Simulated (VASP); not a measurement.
# TiC2 (Fddd) in VASP: relaxation of cell and atoms with PBEsol

Aim: the relaxation of cell and atoms of TiC2 with PBEsol.

Program: VASP 6.6.1. These are calculated values, not measurements. Logs are shortened: lines on timing, memory, paths and dates and some standing lists are left out, and cuts for length are marked.

## 1. The cell of the first run

It takes space group Fddd (No. 70, orthorhombic). Conventional cell: a = 4.091 Å, b = 5.708 Å, c = 8.624 Å, α = 90.00°, β = 90.00°, γ = 90.00°. Within 3.0 Å of Ti (site symmetry 222) lie 12 C at 2.18 to 2.95 Å and 4 Ti at 2.78 Å. C (site symmetry 2) has 3 C at 1.51 to 1.87 Å within 2.0 Å.

## 2. Relaxation of cell and atoms, PBEsol

The input, INCAR:

```
PREC = Accurate
ENCUT = 600
EDIFF = 1E-6
ISMEAR = 0
SIGMA = 0.1
LREAL = F
LASPH = T
NELM = 100
ALGO = Normal
ISIF = 3
LWAVE = F
LCHARG = F
GGA = PS
IBRION = 2
NSW = 80
EDIFFG = -0.01
```

The input, KPOINTS:

```
regular mesh
0
Gamma
  12 12 12
```

The input, POSCAR:

```
TiC2
1.0
    0.0000000000      2.8540111240      4.3119398915
    2.0453824270      0.0000000000      4.3119398915
    2.0453824270      2.8540111240      0.0000000000
Ti C
2 4
Direct
    0.0000000000      0.0000000000      0.0000000000
    0.2500000000      0.2500000000      0.2500000000
    0.5873841882      0.5873841882      0.4126158118
    0.4126158118      0.4126158118      0.5873841882
    0.6626158118      0.6626158118      0.8373841882
    0.8373841882      0.8373841882      0.6626158118
```

Potentials or basis: VASP PAW PBE potentials, release 64 (Ti_sv, C).

Command:

```bash
$ cat potpaw_PBE.64/Ti_sv/POTCAR potpaw_PBE.64/C/POTCAR > POTCAR
$ mpirun -np 1 vasp_std > vasp.out
```

OUTCAR:

```text
PREC = Accurate
   ENCUT = 600
   EDIFF = 1E-6
   ISMEAR = 0
   LREAL = F
   LASPH = T
   NELM = 100
   ISIF = 3
   GGA = PS
   IBRION = 2
   NSW = 80
   EDIFFG = -0.01

 ion  position               nearest neighbor table
   1  0.000  0.000  0.000-   3 2.18   3 2.18   4 2.18   4 2.18   6 2.25   6 2.25   5 2.25   5 2.25
                             2 2.78   2 2.78   2 2.78   2 2.78
   2  0.250  0.250  0.250-   6 2.18   6 2.18   5 2.18   5 2.18   3 2.25   4 2.25   4 2.25   3 2.25
                             1 2.78   1 2.78   1 2.78   1 2.78
   3  0.587  0.587  0.413-   4 1.51   5 1.87   5 1.87   1 2.18   1 2.18   2 2.25   2 2.25
   4  0.413  0.413  0.587-   3 1.51   6 1.87   6 1.87   1 2.18   1 2.18   2 2.25   2 2.25
   5  0.663  0.663  0.837-   6 1.51   3 1.87   3 1.87   2 2.18   2 2.18   1 2.25   1 2.25
   6  0.837  0.837  0.663-   5 1.51   4 1.87   4 1.87   2 2.18   2 2.18   1 2.25   1 2.25

  LATTYP: Found a face centered orthorhombic cell.
 ALAT       =     4.0907648540
 B/A-ratio  =     1.3953435242
 C/A-ratio  =     2.1081338309

  Lattice vectors:

 A1 = (   0.0000000000,   2.8540111240,   4.3119398915)
 A2 = (   2.0453824270,   0.0000000000,   4.3119398915)
 A3 = (   2.0453824270,   2.8540111240,   0.0000000000)

Analysis of symmetry for initial positions (statically):
=====================================================================
 Subroutine PRICEL returns:
 Original cell was already a primitive cell.

 Routine SETGRP: Setting up the symmetry group for a
 face centered orthorhombic supercell.

 Subroutine GETGRP returns: Found  8 space group operations
 (whereof  4 operations were pure point group operations)
 out of a pool of  8 trial point group operations.

The static configuration has the point symmetry D_2 .
 The point group associated with its full space group is D_2h.

Analysis of symmetry for dynamics (positions and initial velocities):
=====================================================================
 Subroutine PRICEL returns:
 Original cell was already a primitive cell.

 Routine SETGRP: Setting up the symmetry group for a
 face centered orthorhombic supercell.

 Subroutine GETGRP returns: Found  8 space group operations
 (whereof  4 operations were pure point group operations)
 out of a pool of  8 trial point group operations.

The dynamic configuration has the point symmetry D_2 .
 The point group associated with its full space group is D_2h.

 Subroutine INISYM returns: Found  8 space group operations
 (whereof  4 operations are pure point group operations),
 and found     1 'primitive' translations

----------------------------------------------------------------------------------------

                                     Primitive cell

  volume of cell :      50.3423

  direct lattice vectors                    reciprocal lattice vectors
     0.000000000  2.854011124  4.311939891    -0.244453063  0.175192029  0.115957090
     2.045382427  0.000000000  4.311939891     0.244453063 -0.175192029  0.115957090
     2.045382427  2.854011124  0.000000000     0.244453063  0.175192029 -0.115957090

  length of vectors
     5.170899837  4.772464238  3.511263130     0.322328394  0.322328394  0.322328394

  position of ions in fractional coordinates (direct lattice)
     0.000000000  0.000000000  0.000000000
     0.250000000  0.250000000  0.250000000
     0.587384188  0.587384188  0.412615812
     0.412615812  0.412615812  0.587384188
     0.662615812  0.662615812  0.837384188
     0.837384188  0.837384188  0.662615812

  ion indices of the primitive-cell ions
   primitive index   ion index
                 1           1
                 2           2
                 3           3
                 4           4
                 5           5
                 6           6

----------------------------------------------------------------------------------------

 KPOINTS: regular mesh

Automatic generation of k-mesh.
 Grid dimensions read from file:
 generate k-points for:   12   12   12

 Generating k-lattice:

  Cartesian coordinates                     Fractional coordinates (reciprocal lattice)
    -0.020371089  0.014599336  0.009663091     0.083333333  0.000000000  0.000000000
     0.020371089 -0.014599336  0.009663091    -0.000000000  0.083333333 -0.000000000
     0.020371089  0.014599336 -0.009663091     0.000000000  0.000000000  0.083333333

  Length of vectors
     0.026860700  0.026860700  0.026860700

  Shift w.r.t. Gamma in fractional coordinates (k-lattice)
     0.000000000  0.000000000  0.000000000

 Subroutine IBZKPT returns following result:
 ===========================================

 Found    280 irreducible k-points:

 Following reciprocal coordinates:
            Coordinates               Weight
  0.000000  0.000000  0.000000      1.000000
  0.083333 -0.000000 -0.000000      8.000000
  0.166667  0.000000 -0.000000      8.000000
  0.250000 -0.000000  0.000000      8.000000
  0.333333  0.000000  0.000000      8.000000
  0.416667 -0.000000  0.000000      8.000000
[... 16 lines left out ...]
  0.500000  0.166667  0.000000      8.000000
 -0.416667  0.166667  0.000000      8.000000
 [... further k-points ...]
   k-points           NKPTS =    280   k-points in BZ     NKDIM =    280   number of bands    NBANDS=     24
   number of dos      NEDOS =    301   number of ions     NIONS =      6
   total plane-waves  NPLWV =  47040
   dimension x,y,z NGX =    42 NGY =   40 NGZ =   28
   dimension x,y,z NGXF=    84 NGYF=   80 NGZF=   56
   ions per type =               2   4
   NGX,Y,Z   is equivalent  to a cutoff of  13.50, 13.93, 13.26 a.u.
   NGXF,Y,Z  is equivalent  to a cutoff of  27.01, 27.87, 26.51 a.u.
 SYSTEM =  unknown system
   PREC   = accura    normal or accurate (medium, high low for compatibility)
   ISTART =      0    job   : 0-new  1-cont  2-samecut
   ICHARG =      2    charge: 1-file 2-atom 10-const
   ISPIN  =      1    spin polarized calculation?
   LNONCOLLINEAR =      F non collinear calculations
   LSORBIT =      F    spin-orbit coupling
   LASPH  =      T    aspherical Exc in radial PAW
   ENCUT  =  600.0 eV  44.10 Ry    6.64 a.u.  10.33  9.53  7.01*2*pi/ulx,y,z
   NELM   =    100;   NELMIN=  2; NELMDL= -5     # of ELM steps
   EDIFF  = 0.1E-05   stopping-criterion for ELM
   LREAL  =      F    real-space projection
   EDIFFG = -.1E-01   stopping-criterion for IOM
   NSW    =     80    number of steps for IOM
   IBRION =      2    ionic relax: 0-MD 1-quasi-New 2-CG
   NFREE  =      1    steps in history (QN), initial steepest desc. (CG)
   ISIF   =      3    stress and relaxation
   ISYM   =      2    0-nonsym 1-usesym 2-fastsym
   POTIM  = 0.5000    time-step for ionic-motion
   TEBEG  =    0.0;   TEEND  =   0.0 temperature during run
   PSTRESS=    0.0 pullay stress
   NELECT =      40.0000    total number of electrons
   NUPDOWN=      -1.0000    fix difference up-down
   EMIN   =  10.00;   EMAX   =-10.00  energy-range for DOS
   EFERMI =   0.00;   METHOD = LEGACY
   ISMEAR =     0;   SIGMA  =   0.10  broadening in eV -4-tet -1-fermi 0-gaus
   EFERMI_NEDOS =   21; number of points for ismear=-14 and -15
   IALGO  =     38    algorithm
   IMIX   =      4    mixing-type and parameters
     AMIX     =   0.40;   BMIX     =  1.00
     AMIX_MAG =   1.60;   BMIX_MAG =  1.00
  volume/ion in A,a.u.               =       8.39        56.62
  Fermi-wavevector in a.u.,A,eV,Ry     =   1.516296  2.865383 31.281866  2.299152
  Thomas-Fermi vector in A             =   2.625704
   LORBIT       =      0    0 simple, 1 ext, 2 COOP (PROOUT), +10 PAW based schemes
   GGA     = PS    functional components
   LHFCALC =     F    Hartree Fock is set to
   AEXX    =    0.0000 exact exchange contribution
   IVDW    =     0    specifies the selected vdW correction
   LEPSILON=     F    determine dielectric tensor
   LRPA    =     F    only Hartree local field effects (RPA)
 conjugate gradient relaxation of ions
 non-spin polarized calculation
 Gauss-broadening in eV      SIGMA  =   0.10
  energy-cutoff  :      600.00
  volume of cell :       50.34
 maximum number of plane-waves:      1699
 NGX is ok and might be reduce to    42
   NGX = 21   NGY = 19   NGZ = 13

--------------------------------------- Ionic step        1  -------------------------------------------

 number of electron      39.9999995 magnetization

 Free energy of the ion-electron system (eV)
  ---------------------------------------------------
  ext. energy  EPLUGINS =         0.00000000
  ---------------------------------------------------
  free energy    TOTEN  =       -53.33031375 eV

  energy without entropy =      -53.32131150  energy(sigma->0) =      -53.32581263

------------------------ aborting loop because EDIFF is reached ----------------------------------------

  FORCE on cell =-STRESS in cart. coord.  units (eV):
  Direction    XX          YY          ZZ          XY          YZ          ZX
  --------------------------------------------------------------------------------------
  -------------------------------------------------------------------------------------
  Total        0.0655583      0.3292742      0.0530871      0.0000000      0.0000000      0.0000000
  in kB        2.0864360     10.4793761      1.6895346      0.0000000      0.0000000      0.0000000
  external PRESSURE =       4.7517822 kB  Pullay stress =       0.0000000 kB
[... 101 lines left out ...]
  FREE ENERGIE OF THE ION-ELECTRON SYSTEM (eV)
  ---------------------------------------------------
  free  energy   TOTEN  =       -53.3311620652 eV

  energy  without entropy=      -53.3220278051  energy(sigma->0) =      -53.32659494

[... ionic steps 4 to 9 ...]

--------------------------------------- Ionic step       10  -------------------------------------------

 number of electron      39.9999996 magnetization

------------------------ aborting loop because EDIFF is reached ----------------------------------------

  FORCE on cell =-STRESS in cart. coord.  units (eV):
  Direction    XX          YY          ZZ          XY          YZ          ZX
  --------------------------------------------------------------------------------------
  -------------------------------------------------------------------------------------
  Total       -0.0883649     -0.0012327      0.0012662      0.0000000      0.0000000      0.0000000
  in kB       -2.7951739     -0.0389924      0.0400526      0.0000000      0.0000000      0.0000000
  external PRESSURE =      -0.9313712 kB  Pullay stress =       0.0000000 kB
[... 65 lines left out ...]
  energy  without entropy=      -53.3231912472  energy(sigma->0) =      -53.32818700

--------------------------------------- Ionic step       12  -------------------------------------------

 number of electron      39.9999996 magnetization

 Free energy of the ion-electron system (eV)
  ---------------------------------------------------
  ext. energy  EPLUGINS =         0.00000000
  ---------------------------------------------------
  free energy    TOTEN  =       -53.33319990 eV

  energy without entropy =      -53.32317239  energy(sigma->0) =      -53.32818615

 E-fermi :  10.7459     XC(G=0): -13.1563

 val. band max:       10.7414811867   @ k =  -0.3333   0.0000   0.3333
 cond. band min:      10.7576359384   @ k =   0.5000   0.0833   0.1667
 fundamental gap:      0.0161547518
 Fermi energy:        10.7459227421

 k-point     1 :       0.0000    0.0000    0.0000
  band No.  band energies     occupation
      1     -46.0595      2.00000
      2     -45.9099      2.00000
      3     -22.7293      2.00000
      4     -22.5225      2.00000
      5     -22.4824      2.00000
      6     -22.4503      2.00000
[... 637 lines left out ...]
     23      12.3936      0.00000
     24      12.8421      0.00000

 [... further k-points ...]

------------------------ aborting loop because EDIFF is reached ----------------------------------------

  FORCE on cell =-STRESS in cart. coord.  units (eV):
  Direction    XX          YY          ZZ          XY          YZ          ZX
  --------------------------------------------------------------------------------------
  -------------------------------------------------------------------------------------
  Total        0.0482321     -0.0009917     -0.0389252      0.0000000      0.0000000      0.0000000
  in kB        1.5257487     -0.0313718     -1.2313386      0.0000000      0.0000000      0.0000000
  external PRESSURE =       0.0876795 kB  Pullay stress =       0.0000000 kB
[... 21 lines left out ...]
  FREE ENERGIE OF THE ION-ELECTRON SYSTEM (eV)
  ---------------------------------------------------
  free  energy   TOTEN  =       -53.3331999049 eV

  energy  without entropy=      -53.3231723943  energy(sigma->0) =      -53.32818615

 reached required accuracy - stopping structural energy minimisation
```

Run time: 34 min. Hardware: 1 thread of AMD EPYC 9R45 (Zen 5), shared host; peak memory 0.46 GiB.

Results:

```
Free energy                           : -53.3332 eV
Relaxed volume                        : 8.44 Å³/atom
Relaxed cell                          : a = 5.175 Å, b = 4.754 Å, c = 3.538 Å, α = 75.66°, β = 62.87°, γ = 41.48°
Space group after relaxing (to 0.1 Å) : Fddd (No. 70)
Energy gained by relaxing             : 0.5 meV/atom
Ionic steps                           : 12
Pressure after relaxing               : 0.0 GPa
Largest force after relaxing          : 0.005 eV/Å
Band gap on the k mesh                : zero (bands 20 and 21 overlap by 2.10 eV)
```

Forces in eV/Å, atoms in the order of the input:
```
Ti   0.000  0.000  0.000
Ti   0.000  0.000  0.000
C    0.000  0.000  0.005
C    0.000  0.000 -0.005
C    0.000  0.000 -0.005
C    0.000  0.000  0.005
```

Stress tensor (GPa, compression positive):
```
 0.15  0.00  0.00
 0.00  0.00  0.00
 0.00  0.00 -0.12
```

The path:
```
step  energy change (eV)  largest force (eV/Å)  pressure (GPa)  volume (Å³)
   1              0.0000                0.0924            0.48        50.34
   2             -0.0006                0.0829           -0.61        50.52
   3             -0.0008                0.0238           -0.27        50.46
   4             -0.0020                0.0294            0.06        50.47
   5             -0.0025                0.0353            0.42        50.49
   6             -0.0029                0.0164           -0.18        50.68
   7             -0.0029                0.0050           -0.05        50.63
   8             -0.0029                0.0061           -0.02        50.64
   9             -0.0029                0.0113           -0.08        50.66
  10             -0.0029                0.0097           -0.09        50.65
  11             -0.0029                0.0080           -0.08        50.64
  12             -0.0029                0.0051            0.01        50.65
```

Final structure:
```yaml
crystal:
  lattice:
    - [0.00000, 2.88972, 4.29327]
    - [2.04122, 0.00000, 4.29327]
    - [2.04122, 2.88972, 0.00000]
  atoms:
    - { symbol: Ti, position: [0.00000, 0.00000, 0.00000] }
    - { symbol: Ti, position: [0.25000, 0.25000, 0.25000] }
    - { symbol: C, position: [0.58803, 0.58803, 0.41197] }
    - { symbol: C, position: [0.41197, 0.41197, 0.58803] }
    - { symbol: C, position: [0.66197, 0.66197, 0.83803] }
    - { symbol: C, position: [0.83803, 0.83803, 0.66197] }
```

Caveat: the PAW data sets were made with another functional, which shifts forces and pressure a little. Zero-point motion and thermal expansion aren't in these numbers.
